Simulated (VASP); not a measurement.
Here is a VASP 6.6.1 calculation.

Contents of INCAR:

```
PREC = Accurate
ENCUT = 520
EDIFF = 1E-8
ISMEAR = -4
SIGMA = 0.1
LREAL = Auto
LASPH = T
NELM = 100
ALGO = Normal
ISIF = 2
LWAVE = F
LCHARG = F
GGA = PE
LEFG = T
NELECT = 306.0
NBANDS = 178
LUSENCCL = F
```

File KPOINTS:

```
regular mesh
0
Gamma
  3 4 2
```

Contents of POSCAR:

```
Mo12HS23
1.0
    9.5070000000      0.0000000000      0.0000000000
   -3.1690000000      5.4888690092      0.0000000000
    0.0000000000      0.0000000000     12.3240000000
Mo H S
12 1 23
Direct
    0.1111111111      0.3333333334      0.2500000000
    0.1111111111      0.8333333334      0.2500000000
    0.4444444444      0.3333333334      0.2500000000
    0.4444444444      0.8333333334      0.2500000000
    0.7777777778      0.3333333334      0.2500000000
    0.7777777778      0.8333333334      0.2500000000
    0.2222222222      0.1666666666      0.7500000000
    0.2222222222      0.6666666666      0.7500000000
    0.5555555556      0.1666666666      0.7500000000
    0.5555555556      0.6666666666      0.7500000000
    0.8888888889      0.1666666666      0.7500000000
    0.8888888889      0.6666666666      0.7500000000
    0.1111111111      0.3333333334      0.6230000000
    0.1111111111      0.8333333334      0.6230000000
    0.4444444444      0.3333333334      0.6230000000
    0.4444444444      0.8333333334      0.6230000000
    0.7777777778      0.3333333334      0.6230000000
    0.7777777778      0.8333333334      0.6230000000
    0.2222222222      0.1666666666      0.1230000000
    0.2222222222      0.6666666666      0.1230000000
    0.5555555556      0.1666666666      0.1230000000
    0.5555555556      0.6666666666      0.1230000000
    0.8888888889      0.1666666666      0.1230000000
    0.8888888889      0.6666666666      0.1230000000
    0.1111111111      0.3333333334      0.8770000000
    0.1111111111      0.8333333334      0.8770000000
    0.4444444444      0.3333333334      0.8770000000
    0.4444444444      0.8333333334      0.8770000000
    0.7777777778      0.3333333334      0.8770000000
    0.7777777778      0.8333333334      0.8770000000
    0.2222222222      0.1666666666      0.3770000000
    0.2222222222      0.6666666666      0.3770000000
    0.5555555556      0.1666666666      0.3770000000
    0.5555555556      0.6666666666      0.3770000000
    0.8888888889      0.1666666666      0.3770000000
    0.8888888889      0.6666666666      0.3770000000
```

Potentials or basis: VASP PAW PBE potentials, release 64 (Mo_sv, H, S).

Run with:

```bash
$ cat potpaw_PBE.64/Mo_sv/POTCAR potpaw_PBE.64/H/POTCAR potpaw_PBE.64/S/POTCAR > POTCAR
$ mpirun -np 1 vasp_std > vasp.out
```

Task: What does it give for the largest force?

Result: 1.707 eV/Å.

Electric field gradients, principal values (V/Å²):
```csv
atom,least,middle,greatest (by size)
1 Mo,38.138,38.204,-76.341
2 Mo,37.770,38.323,-76.094
3 Mo,37.712,38.116,-75.828
4 Mo,37.634,38.020,-75.653
5 Mo,37.803,38.016,-75.819
6 Mo,37.739,38.009,-75.748
7 Mo,11.071,100.026,-111.097
8 Mo,10.596,99.841,-110.437
9 Mo,36.164,42.152,-78.316
10 Mo,41.770,43.422,-85.192
11 Mo,14.561,100.484,-115.045
12 Mo,45.320,46.484,-91.803
13 H,0.168,0.249,-0.417
14 S,9.685,28.805,-38.490
15 S,15.599,29.877,-45.476
16 S,17.386,27.796,-45.183
17 S,17.213,27.410,-44.624
18 S,16.775,28.044,-44.819
19 S,24.693,24.808,-49.501
20 S,24.724,24.825,-49.549
21 S,24.708,24.836,-49.545
22 S,24.589,24.891,-49.480
23 S,24.721,24.784,-49.505
24 S,24.626,24.751,-49.378
25 S,22.968,23.346,-46.314
26 S,18.131,49.160,-67.291
27 S,14.789,45.282,-60.071
28 S,14.573,44.574,-59.146
29 S,14.053,45.868,-59.921
30 S,14.879,44.561,-59.441
31 S,25.031,25.747,-50.778
32 S,24.938,25.697,-50.636
33 S,23.713,23.762,-47.475
34 S,23.578,23.927,-47.505
35 S,25.167,25.929,-51.097
36 S,23.339,23.664,-47.003
```

Caveat: the cell carries a net charge on a neutralising background, which shifts energy and pressure; without QUAD_EFG the Cq values of the log hold for a quadrupole moment of 1 mb, not for the nuclei; tetrahedron occupations give inexact forces and stress in metals.

Run time: the VASP run behind this (36 atoms in its input) needed 8.2 min (wall time) on one NVIDIA H100 GPU, with one MPI rank of AMD EPYC 7R13 (Zen 3). The host and GPU were shared with other jobs, which can slow a run.
